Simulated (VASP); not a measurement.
# Si (a cell with a defect) in VASP: single point with LDA

Aim: the single point of Si (a cell with a defect) with LDA.

Program: VASP 6.6.1. These are calculated values, not measurements. Logs are shortened: lines on timing, memory, paths and dates and some standing lists are left out, and cuts for length are marked.

## (1) The cell of the first run

The cell holds a defect, 17 atoms: a = 7.679 Å, b = 7.679 Å, c = 7.679 Å, α = 60.00°, β = 60.00°, γ = 60.00°.

## (2) Single point, LDA

Input file INCAR:

```
SYSTEM = Si
ALGO = Normal ; EDIFF = 1E-7
ENCUT = 520 ; ISIF = 2
ISMEAR = -1 ; LASPH = .TRUE.
LCHARG = .FALSE. ; LREAL = Auto
LWAVE = .FALSE. ; NBANDS = 48
NELM = 100 ; PREC = Accurate
SIGMA = 0.05
```

Input file KPOINTS:

```
k-points
0
G
  2 2 2
  0 0 0
```

Input file POSCAR:

```
Si
1.0
    0.0000000000      5.4300000000      5.4300000000
    5.4300000000      0.0000000000      5.4300000000
    5.4300000000      5.4300000000      0.0000000000
Si
17
Direct
    0.0501532228     -0.0161261510     -0.0169313076
    0.1331183241      0.1270686004      0.1263229282
   -0.0082873849      0.0117227440      0.4983511050
    0.1330685083      0.1271064457      0.6136574586
   -0.0082184162      0.4991377532      0.0107598527
    0.1329604052      0.6144569061      0.1263887661
   -0.0082065378      0.4991999079      0.4985295580
    0.0755994475      0.6422182320      0.6412370166
    0.5048361878      0.0103579190      0.0092827808
    0.6735174954      0.1097267035      0.1085631676
    0.5048156538      0.0103313076      0.4759049724
    0.6199949355      0.1492457643      0.6155564457
    0.5047941068      0.4771042357      0.0091981584
    0.6199879374      0.6167013812      0.1480741252
    0.4520003683      0.5168637201      0.5157160221
    0.6199737569      0.6166741252      0.6155781768
    0.5614278085      0.8138729282      0.8125362799
```

Potentials or basis: VASP PAW LDA potentials, release 64 (Si).

Command:

```sh
cat potpaw_LDA.64/Si/POTCAR > POTCAR
mpirun -np 1 vasp_std > vasp.out
```

OUTCAR:

```text
SYSTEM = Si
   EDIFF = 1E-7
   ENCUT = 520
   ISIF = 2
   ISMEAR = -1
   LASPH = .TRUE.
   LREAL = Auto
   NELM = 100
   PREC = Accurate

 ion  position               nearest neighbor table
   1  0.050  0.984  0.983-   2 2.33   4 2.33   6 2.33  10 2.36
   2  0.133  0.127  0.126-   1 2.33   9 2.33   3 2.34   5 2.34
   3  0.992  0.012  0.498-   8 2.33  12 2.33   2 2.34   4 2.34
   4  0.133  0.127  0.614-   1 2.33  11 2.33   3 2.34   7 2.34
   5  0.992  0.499  0.011-   8 2.33  14 2.33   2 2.34   6 2.34
   6  0.133  0.614  0.126-   1 2.33  13 2.33   5 2.34   7 2.34
   7  0.992  0.499  0.499-   8 2.33  16 2.33   4 2.34   6 2.34
   8  0.076  0.642  0.641-   3 2.33   5 2.33   7 2.33  15 2.36
   9  0.505  0.010  0.009-  10 2.32   2 2.33  17 2.39  14 2.47  12 2.47
  10  0.674  0.110  0.109-   9 2.32  11 2.32  13 2.32   1 2.36
  11  0.505  0.010  0.476-  10 2.32   4 2.33  17 2.39  16 2.47  12 2.47
  12  0.620  0.149  0.616-  15 2.32   3 2.33  17 2.39   9 2.47  11 2.47
  13  0.505  0.477  0.009-  10 2.32   6 2.33  17 2.39  16 2.47  14 2.47
  14  0.620  0.617  0.148-  15 2.32   5 2.33  17 2.39   9 2.47  13 2.47
  15  0.452  0.517  0.516-  12 2.32  14 2.32  16 2.32   8 2.36
  16  0.620  0.617  0.616-  15 2.32   7 2.33  17 2.39  13 2.47  11 2.47
  17  0.561  0.814  0.813-  12 2.39  14 2.39  16 2.39   9 2.39  11 2.39  13 2.39

  LATTYP: Found a face centered cubic cell.
 ALAT       =    10.8600000000

  Lattice vectors:

 A1 = (   0.0000000000,   5.4300000000,   5.4300000000)
 A2 = (   5.4300000000,   0.0000000000,   5.4300000000)
 A3 = (   5.4300000000,   5.4300000000,   0.0000000000)

Analysis of symmetry for initial positions (statically):
=====================================================================
 Subroutine PRICEL returns:
 Original cell was already a primitive cell.

 Routine SETGRP: Setting up the symmetry group for a
 face centered cubic supercell.

 Subroutine GETGRP returns: Found  1 space group operations
 (whereof  1 operations were pure point group operations)
 out of a pool of 48 trial point group operations.

The static configuration has the point symmetry C_1 .

Analysis of symmetry for dynamics (positions and initial velocities):
=====================================================================
 Subroutine PRICEL returns:
 Original cell was already a primitive cell.

 Routine SETGRP: Setting up the symmetry group for a
 face centered cubic supercell.

 Subroutine GETGRP returns: Found  1 space group operations
 (whereof  1 operations were pure point group operations)
 out of a pool of 48 trial point group operations.

The dynamic configuration has the point symmetry C_1 .

 Subroutine INISYM returns: Found  1 space group operations
 (whereof  1 operations are pure point group operations),
 and found     1 'primitive' translations

----------------------------------------------------------------------------------------

                                     Primitive cell

  volume of cell :     320.2060

  direct lattice vectors                    reciprocal lattice vectors
     0.000000000  5.430000000  5.430000000    -0.092081031  0.092081031  0.092081031
     5.430000000  0.000000000  5.430000000     0.092081031 -0.092081031  0.092081031
     5.430000000  5.430000000  0.000000000     0.092081031  0.092081031 -0.092081031

  length of vectors
     7.679179644  7.679179644  7.679179644     0.159489025  0.159489025  0.159489025

  position of ions in fractional coordinates (direct lattice)
     0.050153223  0.983873849  0.983068692
     0.133118324  0.127068600  0.126322928
     0.991712615  0.011722744  0.498351105
     0.133068508  0.127106446  0.613657459
     0.991781584  0.499137753  0.010759853
     0.132960405  0.614456906  0.126388766
[... 9 lines left out ...]
     0.619973757  0.616674125  0.615578177
     0.561427808  0.813872928  0.812536280

  ion indices of the primitive-cell ions
   primitive index   ion index
                 1           1
                 2           2
                 3           3
                 4           4
                 5           5
                 6           6
[... 9 lines left out ...]
                16          16
                17          17

----------------------------------------------------------------------------------------

 KPOINTS: k-points

Automatic generation of k-mesh.
 Grid dimensions read from file:
 generate k-points for:    2    2    2

 Generating k-lattice:

  Cartesian coordinates                     Fractional coordinates (reciprocal lattice)
    -0.046040516  0.046040516  0.046040516     0.500000000  0.000000000  0.000000000
     0.046040516 -0.046040516  0.046040516     0.000000000  0.500000000  0.000000000
     0.046040516  0.046040516 -0.046040516     0.000000000  0.000000000  0.500000000

  Length of vectors
     0.079744512  0.079744512  0.079744512

  Shift w.r.t. Gamma in fractional coordinates (k-lattice)
     0.000000000  0.000000000  0.000000000

 Subroutine IBZKPT returns following result:
 ===========================================

 Found      8 irreducible k-points:

 Following reciprocal coordinates:
            Coordinates               Weight
  0.000000  0.000000  0.000000      1.000000
  0.500000  0.000000  0.000000      1.000000
  0.000000  0.500000  0.000000      1.000000
  0.000000  0.000000  0.500000      1.000000
  0.500000  0.500000  0.500000      1.000000
  0.500000  0.500000  0.000000      1.000000
  0.000000  0.500000  0.500000      1.000000
  0.500000  0.000000  0.500000      1.000000
   k-points           NKPTS =      8   k-points in BZ     NKDIM =      8   number of bands    NBANDS=     48
   number of dos      NEDOS =    301   number of ions     NIONS =     17
   total plane-waves  NPLWV = 216000
   dimension x,y,z NGX =    60 NGY =   60 NGZ =   60
   dimension x,y,z NGXF=   120 NGYF=  120 NGZF=  120
   ions per type =              17
   NGX,Y,Z   is equivalent  to a cutoff of  12.99, 12.99, 12.99 a.u.
   NGXF,Y,Z  is equivalent  to a cutoff of  25.98, 25.98, 25.98 a.u.
 SYSTEM =  Si
   PREC   = accura    normal or accurate (medium, high low for compatibility)
   ISTART =      0    job   : 0-new  1-cont  2-samecut
   ICHARG =      2    charge: 1-file 2-atom 10-const
   ISPIN  =      1    spin polarized calculation?
   LNONCOLLINEAR =      F non collinear calculations
   LSORBIT =      F    spin-orbit coupling
   LASPH  =      T    aspherical Exc in radial PAW
   ENCUT  =  520.0 eV  38.22 Ry    6.18 a.u.  14.28 14.28 14.28*2*pi/ulx,y,z
   NELM   =    100;   NELMIN=  2; NELMDL= -5     # of ELM steps
   EDIFF  = 0.1E-06   stopping-criterion for ELM
   LREAL  =      T    real-space projection
   EDIFFG = 0.1E-05   stopping-criterion for IOM
   NSW    =      0    number of steps for IOM
   IBRION =     -1    ionic relax: 0-MD 1-quasi-New 2-CG
   NFREE  =      0    steps in history (QN), initial steepest desc. (CG)
   ISIF   =      2    stress and relaxation
   ISYM   =      2    0-nonsym 1-usesym 2-fastsym
   POTIM  = 0.5000    time-step for ionic-motion
   TEBEG  =    0.0;   TEEND  =   0.0 temperature during run
   PSTRESS=    0.0 pullay stress
   NELECT =      68.0000    total number of electrons
   NUPDOWN=      -1.0000    fix difference up-down
   EMIN   =  10.00;   EMAX   =-10.00  energy-range for DOS
   EFERMI =   0.00;   METHOD = LEGACY
   ISMEAR =    -1;   SIGMA  =   0.05  broadening in eV -4-tet -1-fermi 0-gaus
   EFERMI_NEDOS =   21; number of points for ismear=-14 and -15
   IALGO  =     38    algorithm
   IMIX   =      4    mixing-type and parameters
     AMIX     =   0.40;   BMIX     =  1.00
     AMIX_MAG =   1.60;   BMIX_MAG =  1.00
  volume/ion in A,a.u.               =      18.84       127.11
  Fermi-wavevector in a.u.,A,eV,Ry     =   0.976715  1.845724 12.979587  0.953973
  Thomas-Fermi vector in A             =   2.107356
   LORBIT       =      0    0 simple, 1 ext, 2 COOP (PROOUT), +10 PAW based schemes
   GGA     = CA    functional components
   LHFCALC =     F    Hartree Fock is set to
   AEXX    =    0.0000 exact exchange contribution
   IVDW    =     0    specifies the selected vdW correction
   LEPSILON=     F    determine dielectric tensor
   LRPA    =     F    only Hartree local field effects (RPA)
 non-spin polarized calculation
  energy-cutoff  :      520.00
  volume of cell :      320.21
 maximum number of plane-waves:      8646
 NGX is ok and might be reduce to    60

 number of electron      68.0000001 magnetization

 Free energy of the ion-electron system (eV)
  ---------------------------------------------------
  ext. energy  EPLUGINS =         0.00000000
  ---------------------------------------------------
  free energy    TOTEN  =       -97.25957645 eV

  energy without entropy =      -97.23079809  energy(sigma->0) =      -97.24518727

 E-fermi :   6.6064     XC(G=0):  -9.8615

 val. band max:        6.3807686732   @ k =   0.5000   0.0000   0.5000
 cond. band min:       6.6324649951   @ k =   0.0000   0.0000   0.0000
 fundamental gap:      0.2516963219
 Fermi energy:         6.6063823901

 k-point     1 :       0.0000    0.0000    0.0000
  band No.  band energies     occupation
      1      -6.2702      2.00000
      2      -3.9603      2.00000
      3      -3.6810      2.00000
      4      -3.6806      2.00000
      5      -3.4367      2.00000
      6      -2.5845      2.00000
[... 38 lines left out ...]
     45       8.6813      0.00000
     46       8.7228      0.00000

 k-point     2 :       0.5000    0.0000    0.0000
  band No.  band energies     occupation
      1      -5.8767      2.00000
      2      -4.9227      2.00000
      3      -3.4604      2.00000
      4      -3.4600      2.00000
      5      -3.4146      2.00000
      6      -3.0509      2.00000
[... 286 lines left out ...]
 k-point     8 :       0.5000    0.0000    0.5000
  band No.  band energies     occupation
      1      -5.6715      2.00000
      2      -4.7567      2.00000
      3      -4.1120      2.00000
      4      -3.9307      2.00000
      5      -3.8434      2.00000
      6      -3.6766      2.00000
[... 38 lines left out ...]
     45      10.2864      0.00000
     46      10.3434      0.00000
 [bands above 46 left out]

------------------------ aborting loop because EDIFF is reached ----------------------------------------

  FORCE on cell =-STRESS in cart. coord.  units (eV):
  Direction    XX          YY          ZZ          XY          YZ          ZX
  --------------------------------------------------------------------------------------
  -------------------------------------------------------------------------------------
  Total        2.6623331      2.6613511      2.6600607      0.8848254     -0.8835839      0.8822364
  in kB       13.3212044     13.3162910     13.3098342      4.4272971     -4.4210850      4.4143429
  external PRESSURE =      13.3157765 kB  Pullay stress =       0.0000000 kB

 VOLUME and BASIS-vectors are now :
 -----------------------------------------------------------------------------
  energy-cutoff  :      520.00
  volume of cell :      320.21
      direct lattice vectors                 reciprocal lattice vectors
     0.000000000  5.430000000  5.430000000    -0.092081031  0.092081031  0.092081031
     5.430000000  0.000000000  5.430000000     0.092081031 -0.092081031  0.092081031
     5.430000000  5.430000000  0.000000000     0.092081031  0.092081031 -0.092081031

 POSITION                                       TOTAL-FORCE (eV/Angst)
 -----------------------------------------------------------------------------------
     10.68050      5.61039      5.61477        -0.001600      0.001515     -0.001733
      1.37592      1.40877      1.41282         0.002205     -0.008258     -0.001025
      2.76970      8.09105      5.44865        -0.004946      0.007462      0.000517
      4.02235      4.05472      1.41275         0.008666     -0.001301      0.000788
      2.76874      5.44380      8.09569         0.000882      0.000248      0.007365
      4.02279      1.40827      4.05848         0.003483     -0.001148      0.000545
[... 9 lines left out ...]
      6.69113      6.70905      6.71500        -0.001385      0.002157     -0.000146
      8.83140      7.46063      7.46788        -0.002108     -0.000145     -0.009102
 -----------------------------------------------------------------------------------
    total drift:                                0.001122     -0.001570     -0.009441

  FREE ENERGIE OF THE ION-ELECTRON SYSTEM (eV)
  ---------------------------------------------------
  free  energy   TOTEN  =       -97.2595764475 eV

  energy  without entropy=      -97.2307980864  energy(sigma->0) =      -97.24518727
```

Wall time 88 s (1 thread of Intel Xeon 6975P-C (Granite Rapids), shared host); peak memory 0.37 GiB.

What came out:

```
Free energy            : -97.2596 eV
Pressure               : 1.3 GPa
Largest force          : 0.009 eV/Å
Band gap on the k mesh : zero (bands 34 and 35 overlap by 0.02 eV)
```

Forces in eV/Å, atoms in the order of the input:
```
Si  -0.002  0.002 -0.002
Si   0.002 -0.008 -0.001
Si  -0.005  0.007  0.001
Si   0.009 -0.001  0.001
Si   0.001  0.000  0.007
Si   0.003 -0.001  0.001
Si  -0.001 -0.001  0.005
Si  -0.002 -0.001 -0.008
Si  -0.003 -0.001 -0.002
Si  -0.006  0.005  0.005
Si   0.002  0.003 -0.002
Si   0.002 -0.004  0.001
Si   0.005 -0.004  0.004
Si  -0.002  0.002 -0.002
Si   0.000  0.000  0.001
Si  -0.001  0.002  0.000
Si  -0.002  0.000 -0.009
```

Stress tensor (GPa, compression positive):
```
 1.33  0.44  0.44
 0.44  1.33 -0.44
 0.44 -0.44  1.33
```

Levels at points of the mesh, in eV from the Fermi level:
| k point | band 32 | band 33 | band 34 | band 35 | band 36 | band 37 |
| --- | --- | --- | --- | --- | --- | --- |
| (0.00, 0.00, 0.00) | -0.59 | -0.59 | -0.41 | 0.03 | 0.03 | 0.28 |
| (0.50, 0.00, 0.00) | -1.17 | -1.17 | 0.04 | 0.50 | 0.51 | 1.22 |
| (0.00, 0.50, 0.00) | -1.26 | -0.80 | -0.27 | 0.32 | 0.66 | 0.98 |
| (0.00, 0.00, 0.50) | -1.26 | -0.80 | -0.27 | 0.32 | 0.66 | 0.98 |
| (0.50, 0.50, 0.50) | -1.26 | -0.80 | -0.27 | 0.32 | 0.66 | 0.98 |
| (0.50, 0.50, 0.00) | -1.62 | -0.35 | -0.23 | 0.59 | 1.43 | 1.53 |
| (0.00, 0.50, 0.50) | -1.62 | -0.35 | -0.23 | 0.59 | 1.43 | 1.53 |
| (0.50, 0.00, 0.50) | -1.62 | -0.35 | -0.23 | 0.59 | 1.43 | 1.53 |

Caveat: the k points lie up to 0.50 Å⁻¹ apart.

The gap in the log of VASP goes by the Fermi energy; the results here count the filled bands.